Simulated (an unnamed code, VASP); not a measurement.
**Two plane-wave programs on ZnCu**

The input INCAR:

```
PREC     = Accurate       # precision mode
ENCUT    = 520            # plane-wave cutoff, eV
EDIFF    = 1E-7           # SCF threshold, eV
ISMEAR   = 0              # smearing method
SIGMA    = 0.15           # smearing width, eV
LREAL    = False          # projectors in reciprocal space
LASPH    = True           # aspherical terms in the spheres
NELM     = 100            # most SCF steps
ALGO     = Fast           # electronic algorithm
ISIF     = 2              # what is computed and relaxed
LWAVE    = False          # write WAVECAR
LCHARG   = True           # write CHGCAR
GGA      = PE             # functional
LELF     = True           # ELF
LVHAR    = True         
NBANDS   = 18             # bands
```

Contents of KPOINTS:

```
Automatic mesh
0
Gamma
  18 18 18
```

Contents of POSCAR:

```
ZnCu
1.0
    3.1089398804      0.0000000000      0.0000000000
    0.0000000000      3.1089398804      0.0000000000
    0.0000000000      0.0000000000      2.6425988983
Zn Cu
1 1
Direct
    0.5000000000      0.5000000000      0.5000000000
    0.0000000000      0.0000000000      0.0000000000
```

Input for the unnamed code:

```yaml
crystal:
  lattice:
    - [3.1089398804, 0.0, 0.0]
    - [0.0, 3.1089398804, 0.0]
    - [0.0, 0.0, 2.6425988983]
  atoms:
    - { symbol: Zn, position: [0.5, 0.5, 0.5] }
    - { symbol: Cu, position: [0.0, 0.0, 0.0] }
basis:
  ecutwfc: 420
kpoints:
  mp_grid: { grid: [18, 18, 18] }
hamiltonian:
  xc: pbe
scf:
  occupations: { method: gaussian, width: 0.15 }
output:
  forces: true
  stress: true
  eigenvalues: true
```

Alike in both runs: task single point; functional PBE; k mesh 18 × 18 × 18; occupations gaussian, width 0.15 eV; no spin polarisation.

|  | VASP | unnamed code |
| --- | --- | --- |
| version | VASP 6.6.1 | unnamed code |
| potentials or method | VASP PAW PBE potentials, release 64 (Zn, Cu) | scalar-relativistic, plane waves, PAW |
| plane-wave cutoff (eV) | 520 | 420 |
| valence electrons in the cell | 23 | 31 |

VASP gave:

* gap on the k mesh at the Fermi level (eV): none
* pressure (GPa): 3.8
* traceless stress, the component that is largest in VASP (GPa): 4.65

Q: What did the unnamed code give for the same quantities?

A: gap on the k mesh at the Fermi level (eV): none; pressure (GPa): 3.2; traceless stress, the component that is largest in VASP (GPa): 4.54.

A gap of «none» marks a metal or a gap that the smearing closes. VASP's potentials hold 23 valence electrons a cell and the unnamed code's 31, so a difference there can come from the potentials and not from the codes.

How long it took:

- unnamed code: 23 s of wall time on 1 thread of an Arm Neoverse N1, started by `dft run input.yaml --threads 1 --pin off --max-ram 2560MiB --backend cpu --events-out ev --progress --plain --runs-dir out`.

Each time is that of a single run on a host shared with other jobs, which can slow it. A run may also have computed things that aren't shown. The unnamed code was a development build. These times show the scale of the cost.
